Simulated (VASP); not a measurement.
**CaO: single point with PBEsol**

Crystal: CaO.

```
CELL_PARAMETERS angstrom
0.00000 4.80140 4.80140
4.80140 0.00000 4.80140
4.80140 4.80140 0.00000
ATOMIC_POSITIONS crystal
Ca 0.00346 0.99454 0.01034
Ca 0.99055 0.00623 0.50024
Ca 0.00412 0.52242 0.99460
Ca 0.99863 0.47783 0.50294
Ca 0.50449 0.00618 0.99550
Ca 0.50816 0.00000 0.49449
Ca 0.51079 0.49210 0.99661
Ca 0.48543 0.51868 0.49126
O 0.25900 0.24647 0.24264
O 0.25358 0.25351 0.74981
O 0.24789 0.76322 0.24668
O 0.26692 0.75793 0.73731
O 0.76694 0.25769 0.24290
O 0.75869 0.25667 0.73819
O 0.76459 0.73775 0.25687
O 0.73650 0.74760 0.75601
```

```
Program                : VASP 6.6.1
Task                   : single point
Functional             : PBEsol
Potentials or basis    : VASP PAW PBE potentials, release 64 (Ca_sv, O)
Cutoff                 : 520 eV
k mesh                 : 2 × 2 × 2
Occupations            : fermi-dirac, width 0.026 eV
Spin                   : no spin polarisation
Dipole correction      : no
Further INCAR settings : LREAL = Auto; ALGO = Normal; EDIFF = 1e-07; NBANDS = 78
```

```json
{
 "Pressure": "-1.1 GPa",
 "Largest force": "1.161 eV/Å",
 "Band gap on the k mesh": "3.53 eV"
}
```

Forces in eV/Å, atoms in the order of the input:
```
Ca  -0.028  0.037  0.731
Ca  -0.369  0.055  0.252
Ca  -0.870  0.014 -0.768
Ca   0.595  0.295  0.874
Ca  -0.055 -0.444 -0.369
Ca   0.308  0.178 -0.213
Ca   0.347 -0.148  0.354
Ca  -0.332  0.474 -0.055
O    0.208  0.089  0.141
O   -0.114 -0.096  0.125
O   -0.234  0.181 -0.199
O    0.257 -0.198 -0.584
O    0.011 -0.364 -0.498
O    0.081  0.247 -0.806
O    0.188 -0.664  0.296
O    0.007  0.342  0.717
```

Stress tensor (GPa, compression positive):
```
-1.12  0.09 -0.02
 0.09 -1.23 -0.03
-0.02 -0.03 -0.96
```

Levels at points of the mesh, in eV from the valence-band top:
| k point | band 61 | band 62 | band 63 | band 64 | band 65 | band 66 | band 67 | band 68 |
| --- | --- | --- | --- | --- | --- | --- | --- | --- |
| (0.00, 0.00, 0.00) | -0.36 | -0.02 | -0.01 | 0.00 | 3.53 | 3.55 | 3.56 | 4.53 |
| (0.50, 0.00, 0.00) | -0.71 | -0.65 | -0.60 | -0.57 | 5.12 | 5.16 | 5.23 | 5.27 |
| (0.00, 0.50, 0.00) | -0.68 | -0.63 | -0.59 | -0.54 | 5.08 | 5.12 | 5.20 | 5.26 |
| (0.00, 0.00, 0.50) | -0.68 | -0.65 | -0.62 | -0.53 | 5.09 | 5.11 | 5.23 | 5.27 |
| (0.50, 0.50, 0.50) | -0.72 | -0.65 | -0.55 | -0.49 | 5.07 | 5.12 | 5.18 | 5.32 |
| (0.50, 0.50, 0.00) | -0.37 | -0.36 | -0.25 | -0.24 | 4.54 | 4.67 | 5.85 | 5.94 |
| (0.00, 0.50, 0.50) | -0.34 | -0.31 | -0.29 | -0.29 | 4.57 | 4.63 | 5.92 | 6.08 |
| (0.50, 0.00, 0.50) | -0.35 | -0.32 | -0.27 | -0.25 | 4.58 | 4.62 | 5.91 | 6.03 |

Run time: 13 min on 1 thread of AMD EPYC 7R43 64-Core Processor (Zen 3), with other jobs on the host, peak memory 0.38 GiB.

Caveat: the k points lie up to 0.57 Å⁻¹ apart; the atoms stand as in a frame of molecular dynamics; the PAW data sets were made with another functional, which shifts forces and pressure a little. A hybrid or GW would open this gap; PBEsol tends to underestimate it.
